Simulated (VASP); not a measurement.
# Bi in VASP: notebook, part 2 of 2

VASP 6.6.1. Earlier steps stand in the parts before.

### 3 Single point, PBE

The input, INCAR:

```
  PREC = Accurate
  ENCUT = 520
  EDIFF = 1E-6
  ISMEAR = 1
  SIGMA = 0.2
  LREAL = False
  LASPH = True
  NELM = 100
  ALGO = Normal
  ISIF = 2
  LWAVE = False
  LCHARG = False
  LDIPOL = True
  IDIPOL = 3
  DIPOL = 0.5 0.5 0.324
  GGA = PE
  NBANDS = 38
```

The input, KPOINTS:

```
regular mesh
0
Gamma
  4 4 1
```

The input, POSCAR:

```
Bi
1.0
    5.1182504689      0.0000000000      0.0000000000
    0.0000000000      4.5196968759      0.0000000000
    0.0000000000      0.0000000000     29.3597916812
Bi
4
Direct
    0.0480844891      0.0000000000      0.3738669590
    0.4519155109      0.5000000000      0.3738669590
    0.5480844891      0.5000000000      0.2732765973
    0.9519155109      0.0000000000      0.2732765973
```

Potentials or basis: VASP PAW PBE potentials, release 64 (Bi_d).

Command:

```sh
$ cat potpaw_PBE.64/Bi_d/POTCAR > POTCAR
$ mpirun -np 1 vasp_std > vasp.out
```

OUTCAR:

```text
PREC = Accurate
   ENCUT = 520
   EDIFF = 1E-6
   ISMEAR = 1
   LREAL = False
   LASPH = True
   NELM = 100
   ISIF = 2
   GGA = PE

 ion  position               nearest neighbor table
   1  0.048  0.000  0.374-   4 2.99   2 3.06   2 3.06   2 3.80   2 3.80
   2  0.452  0.500  0.374-   3 2.99   1 3.06   1 3.06   1 3.80   1 3.80
   3  0.548  0.500  0.273-   2 2.99   4 3.06   4 3.06   4 3.80   4 3.80
   4  0.952  0.000  0.273-   1 2.99   3 3.06   3 3.06   3 3.80   3 3.80

  LATTYP: Found a simple orthorhombic cell.
 ALAT       =     4.5196968759
 B/A-ratio  =     1.1324322426
 C/A-ratio  =     6.4959647709

  Lattice vectors:

 A1 = (   0.0000000000,  -4.5196968759,   0.0000000000)
 A2 = (   5.1182504689,   0.0000000000,   0.0000000000)
 A3 = (   0.0000000000,   0.0000000000,  29.3597916812)

Analysis of symmetry for initial positions (statically):
=====================================================================
 Subroutine PRICEL returns:
 Original cell was already a primitive cell.

 Routine SETGRP: Setting up the symmetry group for a
 simple orthorhombic supercell.

 Subroutine GETGRP returns: Found  8 space group operations
 (whereof  2 operations were pure point group operations)
 out of a pool of  8 trial point group operations.

The static configuration has the point symmetry C_1h.
 The point group associated with its full space group is D_2h.

Analysis of symmetry for dynamics (positions and initial velocities):
=====================================================================
 Subroutine PRICEL returns:
 Original cell was already a primitive cell.

 Routine SETGRP: Setting up the symmetry group for a
 simple orthorhombic supercell.

 Subroutine GETGRP returns: Found  8 space group operations
 (whereof  2 operations were pure point group operations)
 out of a pool of  8 trial point group operations.

The dynamic configuration has the point symmetry C_1h.
 The point group associated with its full space group is D_2h.

 Subroutine INISYM returns: Found  8 space group operations
 (whereof  2 operations are pure point group operations),
 and found     1 'primitive' translations

[... 113 lines left out ...]
 non-spin polarized calculation
 Methfessel and Paxton  Order N= 1 SIGMA  =   0.20
  energy-cutoff  :      520.00
  volume of cell :      679.18
 maximum number of plane-waves:     18339
 NGX is ok and might be reduce to    40

 dipolmoment           0.000000      0.000000      0.000003 electrons x Angstroem

 number of electron      60.0000022 magnetization

 dipolmoment           0.000000      0.000000     -0.000001 electrons x Angstroem

 Free energy of the ion-electron system (eV)
  ---------------------------------------------------
  ext. energy  EPLUGINS =         0.00000000
  ---------------------------------------------------
  free energy    TOTEN  =       -15.12998826 eV

  energy without entropy =      -15.13177715  energy(sigma->0) =      -15.13058456

 E-fermi :  -1.6940     XC(G=0):  -2.4103

 val. band max:       -1.8774118563   @ k =   0.0000   0.0000   0.0000
 cond. band min:      -1.3328766717   @ k =   0.0000   0.0000   0.0000
 fundamental gap:      0.5445351846
 Fermi energy:        -1.6940279458

 k-point     1 :       0.0000    0.0000    0.0000
  band No.  band energies     occupation
      1     -24.5409      2.00000
      2     -24.5399      2.00000
      3     -24.5308      2.00000
      4     -24.4140      2.00000
      5     -24.4036      2.00000
      6     -24.4030      2.00000
[... 358 lines left out ...]
     37       3.8164      0.00000
     38       3.8164      0.00000

------------------------ aborting loop because EDIFF is reached ----------------------------------------

 vacuum level on the upper side and lower side of the slab       (xc-potential included)        -0.005        -0.005

  FORCE on cell =-STRESS in cart. coord.  units (eV):
  Direction    XX          YY          ZZ          XY          YZ          ZX
  --------------------------------------------------------------------------------------
  -------------------------------------------------------------------------------------
  Total        0.1629408      1.3208772      0.4985789      0.0000000      0.0000000     -0.0000000
  in kB        0.3843763      3.1159409      1.1761446      0.0000000      0.0000000     -0.0000000
  external PRESSURE =       1.5588206 kB  Pullay stress =       0.0000000 kB

 VOLUME and BASIS-vectors are now :
 -----------------------------------------------------------------------------
  energy-cutoff  :      520.00
  volume of cell :      679.18
      direct lattice vectors                 reciprocal lattice vectors
     5.118250469  0.000000000  0.000000000     0.195379262  0.000000000  0.000000000
     0.000000000  4.519696876  0.000000000     0.000000000  0.221253776  0.000000000
     0.000000000  0.000000000 29.359791681     0.000000000  0.000000000  0.034060187

 POSITION                                       TOTAL-FORCE (eV/Angst)
 -----------------------------------------------------------------------------------
      0.24611      0.00000     10.97666        -0.136707      0.000000      0.095474
      2.31302      2.25985     10.97666         0.136707      0.000000      0.095474
      2.80523      2.25985      8.02334        -0.136707      0.000000     -0.095474
      4.87214      0.00000      8.02334         0.136707     -0.000000     -0.095474
 -----------------------------------------------------------------------------------
    total drift:                                0.000000      0.000000     -0.000093

  FREE ENERGIE OF THE ION-ELECTRON SYSTEM (eV)
  ---------------------------------------------------
  free  energy   TOTEN  =       -15.1299882640 eV

  energy  without entropy=      -15.1317771450  energy(sigma->0) =      -15.13058456

 vacuum level on the upper side and lower side of the slab         2.092         2.092
```

OSZICAR:

```text
N       E                     dE             d eps       ncg     rms          rms(c)
DAV:   1     0.507225079203E+03    0.50723E+03   -0.27708E+04   924   0.123E+03
DAV:   2     0.256917053309E+02   -0.48153E+03   -0.47615E+03   810   0.334E+02
DAV:   3    -0.138023066159E+02   -0.39494E+02   -0.39337E+02   822   0.121E+02
[... 13 lines left out ...]
DAV:  17    -0.151299510912E+02   -0.20120E-04   -0.58325E-07   566   0.427E-03    0.719E-04
DAV:  18    -0.151299775847E+02   -0.26493E-04   -0.12820E-06   504   0.196E-03    0.337E-04
DAV:  19    -0.151299807604E+02   -0.31758E-05   -0.22535E-08   586   0.108E-03    0.201E-04
DAV:  20    -0.151299878896E+02   -0.71292E-05   -0.19690E-07   492   0.113E-03    0.160E-04
DAV:  21    -0.151299882640E+02   -0.37441E-06    0.96327E-09   498   0.491E-04
   1 F= -.15129988E+02 E0= -.15130585E+02  d E =0.178888E-02
```

stdout:

```text
POSCAR found type information on POSCAR Bi
 POSCAR found :  1 types and       4 ions
 scaLAPACK will be used
 LDA part: xc-table for (Slater+PW92), standard interpolation
 POSCAR, INCAR and KPOINTS ok, starting setup
 FFT: planning ... GRIDC
 FFT: planning ... GRID_SOFT
 FFT: planning ... GRID
 WAVECAR not read
 entering main loop
```

Run time: 4.2 min. Hardware: 1 thread of Intel Xeon 6975P-C (Granite Rapids), shared host; peak memory 0.69 GiB.

What came out:

| Property | Result |
| --- | --- |
| Free energy | -15.1300 eV |
| Largest force | 0.167 eV/Å |

Forces in eV/Å, atoms in the order of the input:
```
Bi  -0.137  0.000  0.095
Bi   0.137  0.000  0.095
Bi  -0.137  0.000 -0.095
Bi   0.137  0.000 -0.095
```

Caveat: spin-orbit coupling is left out, which moves the levels of the heavy elements.
